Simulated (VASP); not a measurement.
# Al12H3C in VASP: further runs

Al12H3C is run at these levels: PBE; tasks: single point.

Everything below comes from runs of VASP 6.6.1. Logs are shortened: lines on timing, memory, paths and dates and some standing lists are left out, and cuts for length are marked.

**1. The cell of the first run**

The cell holds a slab with vacuum, 16 atoms: a = 5.728 Å, b = 5.728 Å, c = 16.677 Å, α = 90.00°, β = 90.00°, γ = 60.00°.

**2. Single point, PBE**

Contents of INCAR:

```
  PREC = Accurate
  ENCUT = 520
  EDIFF = 1E-6
  ISMEAR = -1
  SIGMA = 0.05
  LREAL = F
  LASPH = T
  NELM = 120
  ALGO = Normal
  ISIF = 2
  LWAVE = F
  LCHARG = F
  GGA = PE
  NBANDS = 36
  GGA_COMPAT = F
  NELMDL = -8
```

Contents of KPOINTS:

```
Automatic mesh
0
Gamma
  3 3 1
```

Contents of POSCAR:

```
Al12H3C
1.0
    5.7275650000      0.0000000000      0.0000000000
    2.8637820000      4.9602170000      0.0000000000
    0.0000000000      0.0000000000     16.6765370000
Al C H
12 1 3
Direct
    0.1666666208      0.1666667003      0.0599644878
    0.6666667081      0.1666667003      0.0599644878
    0.1666666712      0.6666665995      0.0599644878
    0.6666667585      0.6666665995      0.0599644878
   -0.1358778893      0.3171653579      0.2030202673
    0.3577054623      0.3201073663      0.2067026266
   -0.1393460160      0.8209320278      0.1986123378
    0.3609878920      0.8178005116      0.2058215084
    0.0591494405     -0.0144687218      0.3487137048
    0.5690004107     -0.0466759821      0.3524380991
    0.0587502517      0.4445045449      0.3527617274
    0.5487370471      0.4708727461      0.3405312506
    0.2811335898      0.1165707065      0.4346135532
    0.9002725777     -0.2049742985      0.3304402467
    0.2998327311      0.2594029656      0.4749653360
    0.2623672125     -0.0298281305      0.4734748587
```

Potentials or basis: VASP PAW PBE potentials, release 64 (Al, C, H).

On the command line:

```
cat potpaw_PBE.64/Al/POTCAR potpaw_PBE.64/C/POTCAR potpaw_PBE.64/H/POTCAR > POTCAR
mpirun -np 1 vasp_std > vasp.out
```

OUTCAR:

```text
PREC = Accurate
   ENCUT = 520
   EDIFF = 1E-6
   ISMEAR = -1
   LREAL = F
   LASPH = T
   NELM = 120
   ISIF = 2
   GGA = PE
   NELMDL = -8

 ion  position               nearest neighbor table
   1  0.167  0.167  0.060-   5 2.82   2 2.86   4 2.86   3 2.86   3 2.86   2 2.86   4 2.86   6 2.99
                             8 2.99
   2  0.667  0.167  0.060-   1 2.86   4 2.86   3 2.86   3 2.86   4 2.86   1 2.86   7 2.88   6 2.89
                             5 2.95
   3  0.167  0.667  0.060-   7 2.77   4 2.86   1 2.86   2 2.86   2 2.86   1 2.86   4 2.86   8 2.98
                             6 2.99
   4  0.667  0.667  0.060-   3 2.86   1 2.86   2 2.86   2 2.86   3 2.86   1 2.86   8 2.87   7 2.89
                             5 2.95
   5  0.864  0.317  0.203-  12 2.78   1 2.82   6 2.84   7 2.85   8 2.85   8 2.87   7 2.88   6 2.89
                             9 2.94   2 2.95   4 2.95  11 2.97
   6  0.358  0.320  0.207-  12 2.81   5 2.84  11 2.86   8 2.86   7 2.86   8 2.87   7 2.87   2 2.89
                             5 2.89   1 2.99   3 2.99  10 3.04
   7  0.861  0.821  0.199-   3 2.77   5 2.85   8 2.86   6 2.86   6 2.87   8 2.87   5 2.88   2 2.88
                             4 2.89  10 2.95   9 3.09  11 3.18
   8  0.361  0.818  0.206-   9 2.82  12 2.83   5 2.85   7 2.86   6 2.86   4 2.87   6 2.87   7 2.87
                             5 2.87   3 2.98   1 2.99  10 2.99
   9  0.059  0.986  0.349-  14 1.76  13 2.28  11 2.63   8 2.82  10 2.83  12 2.86  12 2.88  10 2.90
                             5 2.94   7 3.09  11 3.10
  10  0.569  0.953  0.352-  14 1.68  13 1.98  12 2.83   9 2.83  11 2.86  11 2.87   9 2.90  12 2.91
                             7 2.95   8 2.99   6 3.04
  11  0.059  0.445  0.353-  14 1.78  13 2.15   9 2.63   6 2.86  12 2.86  10 2.86  10 2.87  12 2.89
                             5 2.97   9 3.10   7 3.18
  12  0.549  0.471  0.341-   5 2.78   6 2.81  10 2.83   8 2.83  11 2.86   9 2.86   9 2.88  11 2.89
                            10 2.91
  13  0.281  0.117  0.435-  15 1.11  16 1.11  10 1.98  11 2.15   9 2.28
  14  0.900  0.795  0.330-  10 1.68   9 1.76  11 1.78
  15  0.300  0.259  0.475-  13 1.11
  16  0.262  0.970  0.473-  13 1.11

  LATTYP: Found a hexagonal cell.
 ALAT       =     5.7275649303
 C/A-ratio  =     2.9116277516

  Lattice vectors:

 A1 = (  -2.8637820000,  -4.9602170000,   0.0000000000)
 A2 = (   5.7275650000,   0.0000000000,   0.0000000000)
 A3 = (   0.0000000000,   0.0000000000,  16.6765370000)

Analysis of symmetry for initial positions (statically):
=====================================================================
 Subroutine PRICEL returns:
 Original cell was already a primitive cell.

 Routine SETGRP: Setting up the symmetry group for a
 hexagonal supercell.

 Subroutine GETGRP returns: Found  1 space group operations
 (whereof  1 operations were pure point group operations)
 out of a pool of 24 trial point group operations.

The static configuration has the point symmetry C_1 .

Analysis of symmetry for dynamics (positions and initial velocities):
=====================================================================
 Subroutine PRICEL returns:
 Original cell was already a primitive cell.

 Routine SETGRP: Setting up the symmetry group for a
 hexagonal supercell.

 Subroutine GETGRP returns: Found  1 space group operations
 (whereof  1 operations were pure point group operations)
 out of a pool of 24 trial point group operations.

The dynamic configuration has the point symmetry C_1 .

 Subroutine INISYM returns: Found  1 space group operations
 (whereof  1 operations are pure point group operations),
 and found     1 'primitive' translations

----------------------------------------------------------------------------------------

                                     Primitive cell

  volume of cell :     473.7798

  direct lattice vectors                    reciprocal lattice vectors
     5.727565000  0.000000000  0.000000000     0.174594265 -0.100802024  0.000000000
     2.863782000  4.960217000  0.000000000     0.000000000  0.201604083  0.000000000
     0.000000000  0.000000000 16.676537000     0.000000000  0.000000000  0.059964488

  length of vectors
     5.727565000  5.727564930 16.676537000     0.201604081  0.201604083  0.059964488

  position of ions in fractional coordinates (direct lattice)
     0.166666621  0.166666700  0.059964488
     0.666666708  0.166666700  0.059964488
     0.166666671  0.666666599  0.059964488
     0.666666758  0.666666599  0.059964488
     0.864122111  0.317165358  0.203020267
     0.357705462  0.320107366  0.206702627
[... 8 lines left out ...]
     0.299832731  0.259402966  0.474965336
     0.262367213  0.970171869  0.473474859

  ion indices of the primitive-cell ions
   primitive index   ion index
                 1           1
                 2           2
                 3           3
                 4           4
                 5           5
                 6           6
[... 8 lines left out ...]
                15          15
                16          16

----------------------------------------------------------------------------------------

 KPOINTS: Automatic mesh

Automatic generation of k-mesh.
 Grid dimensions read from file:
 generate k-points for:    3    3    1

 Generating k-lattice:

  Cartesian coordinates                     Fractional coordinates (reciprocal lattice)
     0.058198088 -0.033600675  0.000000000     0.333333333  0.000000000  0.000000000
     0.000000000  0.067201361  0.000000000     0.000000000  0.333333333  0.000000000
     0.000000000  0.000000000  0.059964488     0.000000000  0.000000000  1.000000000

  Length of vectors
     0.067201360  0.067201361  0.059964488

  Shift w.r.t. Gamma in fractional coordinates (k-lattice)
     0.000000000  0.000000000  0.000000000

 Subroutine IBZKPT returns following result:
 ===========================================

 Found      5 irreducible k-points:

 Following reciprocal coordinates:
            Coordinates               Weight
  0.000000  0.000000  0.000000      1.000000
  0.333333  0.000000  0.000000      2.000000
  0.333333  0.333333  0.000000      2.000000
  0.000000  0.333333  0.000000      2.000000
 -0.333333  0.333333  0.000000      2.000000
   k-points           NKPTS =      5   k-points in BZ     NKDIM =      5   number of bands    NBANDS=     36
   number of dos      NEDOS =    301   number of ions     NIONS =     16
   total plane-waves  NPLWV = 290304
   dimension x,y,z NGX =    48 NGY =   48 NGZ =  126
   dimension x,y,z NGXF=    96 NGYF=   96 NGZF=  252
   ions per type =              12   1   3
   NGX,Y,Z   is equivalent  to a cutoff of  13.93, 13.93, 12.56 a.u.
   NGXF,Y,Z  is equivalent  to a cutoff of  27.86, 27.86, 25.12 a.u.
 SYSTEM =  unknown system
   PREC   = accura    normal or accurate (medium, high low for compatibility)
   ISTART =      0    job   : 0-new  1-cont  2-samecut
   ICHARG =      2    charge: 1-file 2-atom 10-const
   ISPIN  =      1    spin polarized calculation?
   LNONCOLLINEAR =      F non collinear calculations
   LSORBIT =      F    spin-orbit coupling
   LASPH  =      T    aspherical Exc in radial PAW
   ENCUT  =  520.0 eV  38.22 Ry    6.18 a.u.  10.65 10.65 31.01*2*pi/ulx,y,z
   NELM   =    120;   NELMIN=  2; NELMDL= -8     # of ELM steps
   EDIFF  = 0.1E-05   stopping-criterion for ELM
   LREAL  =      F    real-space projection
   EDIFFG = 0.1E-04   stopping-criterion for IOM
   NSW    =      0    number of steps for IOM
   IBRION =     -1    ionic relax: 0-MD 1-quasi-New 2-CG
   NFREE  =      0    steps in history (QN), initial steepest desc. (CG)
   ISIF   =      2    stress and relaxation
   ISYM   =      2    0-nonsym 1-usesym 2-fastsym
   POTIM  = 0.5000    time-step for ionic-motion
   TEBEG  =    0.0;   TEEND  =   0.0 temperature during run
   PSTRESS=    0.0 pullay stress
   NELECT =      43.0000    total number of electrons
   NUPDOWN=      -1.0000    fix difference up-down
   EMIN   =  10.00;   EMAX   =-10.00  energy-range for DOS
   EFERMI =   0.00;   METHOD = LEGACY
   ISMEAR =    -1;   SIGMA  =   0.05  broadening in eV -4-tet -1-fermi 0-gaus
   EFERMI_NEDOS =   21; number of points for ismear=-14 and -15
   IALGO  =     38    algorithm
   IMIX   =      4    mixing-type and parameters
     AMIX     =   0.40;   BMIX     =  1.00
     AMIX_MAG =   1.60;   BMIX_MAG =  1.00
  volume/ion in A,a.u.               =      29.61       199.83
  Fermi-wavevector in a.u.,A,eV,Ry     =   0.735708  1.390286  7.364374  0.541266
  Thomas-Fermi vector in A             =   1.828970
   LORBIT       =      0    0 simple, 1 ext, 2 COOP (PROOUT), +10 PAW based schemes
   GGA     = PE    functional components
   LHFCALC =     F    Hartree Fock is set to
   AEXX    =    0.0000 exact exchange contribution
   IVDW    =     0    specifies the selected vdW correction
   LEPSILON=     F    determine dielectric tensor
   LRPA    =     F    only Hartree local field effects (RPA)
 non-spin polarized calculation
  energy-cutoff  :      520.00
  volume of cell :      473.78
 maximum number of plane-waves:     12795
 NGX is ok and might be reduce to    42

 number of electron      43.0000001 magnetization

 Free energy of the ion-electron system (eV)
  ---------------------------------------------------
  ext. energy  EPLUGINS =         0.00000000
  ---------------------------------------------------
  free energy    TOTEN  =       -60.36639688 eV

  energy without entropy =      -60.32618609  energy(sigma->0) =      -60.34629149

 E-fermi :   1.5599     XC(G=0):  -5.7007

 val. band max:        1.5168958603   @ k =   0.3333   0.3333   0.0000
 cond. band min:       1.5605708058   @ k =   0.0000   0.0000   0.0000
 fundamental gap:      0.0436749455
 Fermi energy:         1.5598568799

 k-point     1 :       0.0000    0.0000    0.0000
  band No.  band energies     occupation
      1     -11.8065      2.00000
      2      -9.1221      2.00000
      3      -7.7463      2.00000
      4      -5.6738      2.00000
      5      -5.6076      2.00000
      6      -4.9532      2.00000
[... 25 lines left out ...]
     32       4.4983      0.00000
     33       4.6117      0.00000
[... 112 lines left out ...]
      2      -8.2369      2.00000
      3      -6.9545      2.00000
      4      -6.8755      2.00000
      5      -6.1813      2.00000
      6      -5.8326      2.00000
[... 25 lines left out ...]
     32       4.7791      0.00000
     33       4.8318      0.00000
 [bands above 33 left out]

------------------------ aborting loop because EDIFF is reached ----------------------------------------

  FORCE on cell =-STRESS in cart. coord.  units (eV):
  Direction    XX          YY          ZZ          XY          YZ          ZX
  --------------------------------------------------------------------------------------
  -------------------------------------------------------------------------------------
  Total       -0.5272199     -0.9543947     -4.2635948      0.8447819      1.1662076     -1.3769587
  in kB       -1.7828951     -3.2274686    -14.4181631      2.8567920      3.9437545     -4.6564497
  external PRESSURE =      -6.4761756 kB  Pullay stress =       0.0000000 kB

 VOLUME and BASIS-vectors are now :
 -----------------------------------------------------------------------------
  energy-cutoff  :      520.00
  volume of cell :      473.78
      direct lattice vectors                 reciprocal lattice vectors
     5.727565000  0.000000000  0.000000000     0.174594265 -0.100802024  0.000000000
     2.863782000  4.960217000  0.000000000     0.000000000  0.201604083  0.000000000
     0.000000000  0.000000000 16.676537000     0.000000000  0.000000000  0.059964488

 POSITION                                       TOTAL-FORCE (eV/Angst)
 -----------------------------------------------------------------------------------
      1.43189      0.82670      1.00000        -0.005431      0.014029      0.415640
      4.29567      0.82670      1.00000         0.006459     -0.034796      0.196644
      2.86378      3.30681      1.00000         0.093773     -0.107693      0.078067
      5.72757      3.30681      1.00000         0.071755     -0.022131      0.226704
      5.85761      1.57321      3.38567         0.028105     -0.003729      0.019823
      2.96550      1.58780      3.44708         0.042414      0.010634     -0.031123
[... 8 lines left out ...]
      2.46019      1.28669      7.92078        -0.012648      0.048606     -0.001497
      4.28109      4.81226      7.89592        -0.116939      0.098729     -0.047695
 -----------------------------------------------------------------------------------
    total drift:                               -0.000157      0.000075      0.000058

  FREE ENERGIE OF THE ION-ELECTRON SYSTEM (eV)
  ---------------------------------------------------
  free  energy   TOTEN  =       -60.3663968836 eV

  energy  without entropy=      -60.3261860948  energy(sigma->0) =      -60.34629149
```

Wall time 6 min (1 thread of Intel Xeon 8481C, shared host); peak memory 0.65 GiB.

What came out:

| Item | Value |
| --- | --- |
| Free energy | -60.3664 eV |
| Largest force | 0.416 eV/Å |
| Band gap on the k mesh | zero (an odd number of electrons rules out a gap without spin polarisation) |

Forces on the atoms (eV/Å):
```
Al  -0.005  0.014  0.416
Al   0.006 -0.035  0.197
Al   0.094 -0.108  0.078
Al   0.072 -0.022  0.227
Al   0.028 -0.004  0.020
Al   0.042  0.011 -0.031
Al  -0.007  0.023 -0.120
Al   0.022 -0.022 -0.020
Al  -0.046  0.062 -0.129
Al  -0.160  0.058 -0.221
Al  -0.090 -0.020 -0.102
Al  -0.033  0.012 -0.013
C   -0.015  0.068 -0.069
H    0.222 -0.183 -0.183
H   -0.013  0.049 -0.001
H   -0.117  0.099 -0.048
```

Caveat: the k points lie up to 0.42 Å⁻¹ apart, too coarse for converged energies and pressures of a metal; there is no dipole correction, which matters where the two faces differ.

[end of part 1 of 2]

The gap in the log of VASP goes by the Fermi energy; the results here count the filled bands.